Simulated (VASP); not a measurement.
# ScB26N27 (a cell with a defect) in VASP: electric field gradients with PBE

Aim: the electric field gradients of ScB26N27 (a cell with a defect) with PBE.

Everything below comes from runs of VASP 6.6.1. Logs are shortened: lines on timing, memory, paths and dates and some standing lists are left out, and cuts for length are marked.

## (1) The cell of the first run

The cell holds a defect, 54 atoms: a = 7.669 Å, b = 7.669 Å, c = 7.669 Å, α = 60.00°, β = 60.00°, γ = 60.00°.

## (2) Electric field gradients, PBE

Input file INCAR:

```
SYSTEM = ScB26N27
PREC = Accurate
ENCUT = 520
EDIFF = 1E-8
ISMEAR = -1
SIGMA = 0.01
LREAL = .FALSE.
LASPH = .TRUE.
NELM = 120
ALGO = Normal
ISIF = 2
LWAVE = .FALSE.
LCHARG = .FALSE.
GGA = PE
LEFG = .TRUE.
NBANDS = 145
GGA_COMPAT = .FALSE.
```

Input file KPOINTS:

```
regular mesh
0
G
  3 3 3
  0 0 0
```

Input file POSCAR:

```
ScB26N27
1.0
    0.0000000000      5.4225000000      5.4225000000
    5.4225000000      0.0000000000      5.4225000000
    5.4225000000      5.4225000000      0.0000000000
Sc B N
1 26 27
Direct
    0.0000000000      0.0000000000      0.0000000000
    0.0000000000      0.0000000000      0.3333333333
    0.0000000000      0.0000000000      0.6666666667
    0.0000000000      0.3333333333      0.0000000000
    0.0000000000      0.3333333333      0.3333333333
    0.0000000000      0.3333333333      0.6666666667
    0.0000000000      0.6666666667      0.0000000000
    0.0000000000      0.6666666667      0.3333333333
    0.0000000000      0.6666666667      0.6666666667
    0.3333333333      0.0000000000      0.0000000000
    0.3333333333      0.0000000000      0.3333333333
    0.3333333333      0.0000000000      0.6666666667
    0.3333333333      0.3333333333      0.0000000000
    0.3333333333      0.3333333333      0.3333333333
    0.3333333333      0.3333333333      0.6666666667
    0.3333333333      0.6666666667      0.0000000000
    0.3333333333      0.6666666667      0.3333333333
    0.3333333333      0.6666666667      0.6666666667
    0.6666666667      0.0000000000      0.0000000000
    0.6666666667      0.0000000000      0.3333333333
    0.6666666667      0.0000000000      0.6666666667
    0.6666666667      0.3333333333      0.0000000000
    0.6666666667      0.3333333333      0.3333333333
    0.6666666667      0.3333333333      0.6666666667
    0.6666666667      0.6666666667      0.0000000000
    0.6666666667      0.6666666667      0.3333333333
    0.6666666667      0.6666666667      0.6666666667
    0.0833333333      0.0833333333      0.0833333333
    0.0833333333      0.0833333333      0.4166666667
    0.0833333333      0.0833333333      0.7500000000
    0.0833333333      0.4166666667      0.0833333333
    0.0833333333      0.4166666667      0.4166666667
    0.0833333333      0.4166666667      0.7500000000
    0.0833333333      0.7500000000      0.0833333333
    0.0833333333      0.7500000000      0.4166666667
    0.0833333333      0.7500000000      0.7500000000
    0.4166666667      0.0833333333      0.0833333333
    0.4166666667      0.0833333333      0.4166666667
    0.4166666667      0.0833333333      0.7500000000
    0.4166666667      0.4166666667      0.0833333333
    0.4166666667      0.4166666667      0.4166666667
    0.4166666667      0.4166666667      0.7500000000
    0.4166666667      0.7500000000      0.0833333333
    0.4166666667      0.7500000000      0.4166666667
    0.4166666667      0.7500000000      0.7500000000
    0.7500000000      0.0833333333      0.0833333333
    0.7500000000      0.0833333333      0.4166666667
    0.7500000000      0.0833333333      0.7500000000
    0.7500000000      0.4166666667      0.0833333333
    0.7500000000      0.4166666667      0.4166666667
    0.7500000000      0.4166666667      0.7500000000
    0.7500000000      0.7500000000      0.0833333333
    0.7500000000      0.7500000000      0.4166666667
    0.7500000000      0.7500000000      0.7500000000
```

Potentials or basis: VASP PAW PBE potentials, release 64 (Sc_sv, B, N).

Command:

```
> cat potpaw_PBE.64/Sc_sv/POTCAR potpaw_PBE.64/B/POTCAR potpaw_PBE.64/N/POTCAR > POTCAR
> mpirun -np 1 vasp_std > vasp.out
```

OUTCAR:

```text
SYSTEM = ScB26N27
   PREC = Accurate
   ENCUT = 520
   EDIFF = 1E-8
   ISMEAR = -1
   LREAL = .FALSE.
   LASPH = .TRUE.
   NELM = 120
   ISIF = 2
   GGA = PE

 ion  position               nearest neighbor table
   1  0.000  0.000  0.000-  28 1.57  30 1.57  34 1.57  46 1.57   7 2.56   8 2.56  10 2.56  12 2.56
                            16 2.56  19 2.56  20 2.56  22 2.56   2 2.56   3 2.56   4 2.56   6 2.56
   2  0.000  0.000  0.333-  28 1.57  29 1.57  35 1.57  47 1.57   1 2.56
   3  0.000  0.000  0.667-  30 1.57  29 1.57  36 1.57  48 1.57   1 2.56
   4  0.000  0.333  0.000-  28 1.57  31 1.57  33 1.57  49 1.57   1 2.56
   5  0.000  0.333  0.333-  29 1.57  31 1.57  50 1.57  32 1.57
   6  0.000  0.333  0.667-  30 1.57  32 1.57  33 1.57  51 1.57   1 2.56
   7  0.000  0.667  0.000-  34 1.57  31 1.57  36 1.57  52 1.57   1 2.56
   8  0.000  0.667  0.333-  32 1.57  34 1.57  35 1.57  53 1.57   1 2.56
   9  0.000  0.667  0.667-  36 1.57  35 1.57  33 1.57  54 1.57
  10  0.333  0.000  0.000-  28 1.57  37 1.57  39 1.57  43 1.57   1 2.56
  11  0.333  0.000  0.333-  29 1.57  37 1.57  44 1.57  38 1.57
  12  0.333  0.000  0.667-  30 1.57  38 1.57  39 1.57  45 1.57   1 2.56
  13  0.333  0.333  0.000-  31 1.57  37 1.57  42 1.57  40 1.57
  14  0.333  0.333  0.333-  32 1.57  38 1.57  40 1.57  41 1.57
  15  0.333  0.333  0.667-  33 1.57  39 1.57  41 1.57  42 1.57
  16  0.333  0.667  0.000-  34 1.57  40 1.57  43 1.57  45 1.57   1 2.56
  17  0.333  0.667  0.333-  35 1.57  41 1.57  43 1.57  44 1.57
  18  0.333  0.667  0.667-  36 1.57  42 1.57  44 1.57  45 1.57
[... 34 lines left out ...]
  53  0.750  0.750  0.417-   8 1.57  20 1.57  26 1.57  27 1.57
  54  0.750  0.750  0.750-  27 1.57  21 1.57  25 1.57   9 1.57

  LATTYP: Found a face centered cubic cell.
 ALAT       =    10.8450000000

  Lattice vectors:

 A1 = (   0.0000000000,   5.4225000000,   5.4225000000)
 A2 = (   5.4225000000,   0.0000000000,   5.4225000000)
 A3 = (   5.4225000000,   5.4225000000,   0.0000000000)

Analysis of symmetry for initial positions (statically):
=====================================================================
 Subroutine PRICEL returns:
 Original cell was already a primitive cell.

 Routine SETGRP: Setting up the symmetry group for a
 face centered cubic supercell.

 Subroutine GETGRP returns: Found 24 space group operations
 (whereof 24 operations were pure point group operations)
 out of a pool of 48 trial point group operations.

The static configuration has the point symmetry T_d .

[... 764 lines left out ...]
  -------------------------------------------------------------------------------------
  Total       57.0464782     57.0464782     57.0464782      0.0000000      0.0000000     -0.0000000
  in kB      286.6228059    286.6228059    286.6228059      0.0000000      0.0000000     -0.0000000
  external PRESSURE =     286.6228059 kB  Pullay stress =       0.0000000 kB

 VOLUME and BASIS-vectors are now :
 -----------------------------------------------------------------------------
  energy-cutoff  :      520.00
  volume of cell :      318.88
      direct lattice vectors                 reciprocal lattice vectors
     0.000000000  5.422500000  5.422500000    -0.092208391  0.092208391  0.092208391
     5.422500000  0.000000000  5.422500000     0.092208391 -0.092208391  0.092208391
     5.422500000  5.422500000  0.000000000     0.092208391  0.092208391 -0.092208391

 POSITION                                       TOTAL-FORCE (eV/Angst)
 -----------------------------------------------------------------------------------
      0.00000      0.00000      0.00000         0.000000      0.000000      0.000000
      1.80750      1.80750      0.00000         0.201676      0.201676      0.438209
      3.61500      3.61500      0.00000        -0.201676     -0.201676      0.438209
      1.80750      0.00000      1.80750         0.201676      0.438209      0.201676
      3.61500      1.80750      1.80750        -0.048489      0.048489      0.048489
      5.42250      3.61500      1.80750        -0.438209     -0.201676      0.201676
[... 46 lines left out ...]
      6.32625      6.32625      8.13375         0.021197      0.021197     -0.043246
      8.13375      8.13375      8.13375         0.000000      0.000000      0.000000
 -----------------------------------------------------------------------------------
    total drift:                                0.000002      0.000002      0.000003

  FREE ENERGIE OF THE ION-ELECTRON SYSTEM (eV)
  ---------------------------------------------------
  free  energy   TOTEN  =      -452.3783550485 eV

  energy  without entropy=     -452.3783550485  energy(sigma->0) =     -452.37835505

 Electric field gradients (V/A^2)
---------------------------------------------------------------------
 ion       V_xx      V_yy      V_zz      V_xy      V_xz      V_yz
---------------------------------------------------------------------
   1      -0.000    -0.000    -0.000     0.000     0.000     0.000
   2       0.534     0.534    -1.069     0.523    -0.719    -0.719
   3       0.534     0.534    -1.069     0.523     0.718     0.718
   4       0.534    -1.069     0.534    -0.719     0.523    -0.719
   5      -0.000     0.000     0.000    -0.146    -0.146     0.146
   6      -1.069     0.534     0.534    -0.718     0.718    -0.522
[... 46 lines left out ...]
  53      -0.044    -0.044     0.088    -0.247    -0.308    -0.308
  54       0.000     0.000    -0.000    -0.000    -0.000    -0.000
---------------------------------------------------------------------

 Electric field gradients after diagonalization (V/A^2)
 (convention: |V_zz| > |V_xx| > |V_yy|)
----------------------------------------------------------------------
 ion       V_xx      V_yy      V_zz     asymmetry (V_yy - V_xx)/ V_zz
----------------------------------------------------------------------
   1      -0.000    -0.000     0.001       0.000
   2       1.465     0.012    -1.476       0.984
   3       1.464     0.012    -1.476       0.984
   4       1.465     0.012    -1.476       0.984
   5      -0.146    -0.146     0.292       0.000
   6       1.464     0.012    -1.476       0.984
[... 46 lines left out ...]
  53       0.373     0.203    -0.576       0.295
  54       0.000     0.000    -0.000       0.000
----------------------------------------------------------------------

           NMR quadrupolar parameters

 Cq : quadrupolar parameter    Cq=e*Q*V_zz/h
 eta: asymmetry parameters     (V_yy - V_xx)/ V_zz
 Q  : nuclear electric quadrupole moment in mb (millibarn)
----------------------------------------------------------------------
 ion       Cq(MHz)       eta       Q (mb)
----------------------------------------------------------------------
   1       0.000       0.000       1.000
   2      -0.004       0.984       1.000
   3      -0.004       0.984       1.000
   4      -0.004       0.984       1.000
   5       0.001       0.000       1.000
   6      -0.004       0.984       1.000
[... 46 lines left out ...]
  53      -0.001       0.295       1.000
  54      -0.000       0.000       1.000
----------------------------------------------------------------------
```

It took 12 min on 1 thread of Intel Xeon (Emerald Rapids), shared host; peak memory 0.58 GiB.

Results:

* Free energy: -452.3784 eV
* Pressure: 28.7 GPa
* Largest force: 21.230 eV/Å
* Band gap on the k mesh: 4.54 eV
* Largest electric field gradient by atom: Sc +0.0; B -1.5, +0.3, -0.1, -0.2 (each value once); N -58.5, +0.6, -0.6, -0.8, +0.0 (each value once) V/Å²

Forces in eV/Å, atoms in the order of the input:
```
Sc    0.000   0.000   0.000
B     0.202   0.202   0.438
B    -0.202  -0.202   0.438
B     0.202   0.438   0.202
B    -0.048   0.048   0.048
B    -0.438  -0.202   0.202
B    -0.202   0.438  -0.202
B    -0.438   0.202  -0.202
B     0.004  -0.004  -0.004
B     0.438   0.202   0.202
B     0.048  -0.048   0.048
B    -0.202  -0.438   0.202
B     0.048   0.048  -0.048
B    -0.048  -0.048  -0.048
B     0.000   0.000   0.030
B    -0.202   0.202  -0.438
B     0.000   0.030   0.000
B    -0.030   0.000   0.000
B     0.438  -0.202  -0.202
B     0.202  -0.438  -0.202
B    -0.004   0.004  -0.004
B     0.202  -0.202  -0.438
B     0.030   0.000   0.000
B     0.000  -0.030   0.000
B    -0.004  -0.004   0.004
B     0.000   0.000  -0.030
B     0.004   0.004   0.004
N    12.257  12.257  12.257
N     0.000   0.000  -0.174
N   -12.257 -12.257  12.257
N     0.000  -0.174   0.000
N     0.174   0.000   0.000
N     0.021  -0.021   0.043
N   -12.257  12.257 -12.257
N     0.021   0.043  -0.021
N    -0.043  -0.021  -0.021
N    -0.174   0.000   0.000
N     0.000   0.174   0.000
N    -0.021   0.021   0.043
N     0.000   0.000   0.174
N     0.009   0.009   0.009
N    -0.009  -0.009   0.009
N    -0.021   0.043   0.021
N    -0.009   0.009  -0.009
N    -0.043   0.021   0.021
N    12.257 -12.257 -12.257
N     0.043   0.021  -0.021
N    -0.021  -0.043  -0.021
N     0.043  -0.021   0.021
N     0.009  -0.009  -0.009
N     0.021  -0.043   0.021
N    -0.021  -0.021  -0.043
N     0.021   0.021  -0.043
N     0.000   0.000   0.000
```

Electric field gradients, principal values (V/Å²):
```csv
atom,least,middle,greatest (by size)
1 Sc,0.000,0.000,0.001
2 B,0.012,1.465,-1.476
3 B,0.012,1.464,-1.476
4 B,0.012,1.465,-1.476
5 B,-0.146,-0.146,0.292
6 B,0.012,1.464,-1.476
7 B,0.012,1.464,-1.476
8 B,0.012,1.464,-1.476
9 B,0.054,0.054,-0.107
10 B,0.012,1.465,-1.476
11 B,-0.146,-0.146,0.292
12 B,0.012,1.464,-1.476
13 B,-0.146,-0.146,0.292
14 B,-0.146,-0.146,0.292
15 B,0.036,0.167,-0.203
16 B,0.012,1.464,-1.476
17 B,0.036,0.167,-0.203
18 B,0.036,0.167,-0.203
19 B,0.012,1.464,-1.476
20 B,0.012,1.464,-1.476
21 B,0.054,0.054,-0.107
22 B,0.012,1.464,-1.476
23 B,0.036,0.167,-0.203
24 B,0.036,0.167,-0.203
25 B,0.054,0.054,-0.107
26 B,0.036,0.167,-0.203
27 B,0.054,0.054,-0.107
28 N,29.265,29.265,-58.529
29 N,-0.012,-0.567,0.578
30 N,29.264,29.264,-58.528
31 N,-0.012,-0.567,0.578
32 N,-0.012,-0.566,0.578
33 N,0.203,0.373,-0.575
34 N,29.264,29.264,-58.528
35 N,0.203,0.373,-0.575
36 N,0.203,0.372,-0.575
37 N,-0.012,-0.567,0.578
38 N,-0.012,-0.566,0.578
39 N,0.203,0.373,-0.575
40 N,-0.012,-0.566,0.578
41 N,0.402,0.402,-0.804
42 N,0.401,0.402,-0.803
43 N,0.203,0.373,-0.575
44 N,0.401,0.402,-0.803
45 N,0.203,0.373,-0.576
46 N,29.264,29.264,-58.528
47 N,0.203,0.373,-0.575
48 N,0.203,0.372,-0.575
49 N,0.203,0.373,-0.575
50 N,0.401,0.402,-0.803
51 N,0.203,0.373,-0.576
52 N,0.203,0.372,-0.575
53 N,0.203,0.373,-0.576
54 N,0.000,0.000,0.000
```

Caveat: without QUAD_EFG the Cq values of the log hold for a quadrupole moment of 1 mb, not for the nuclei.
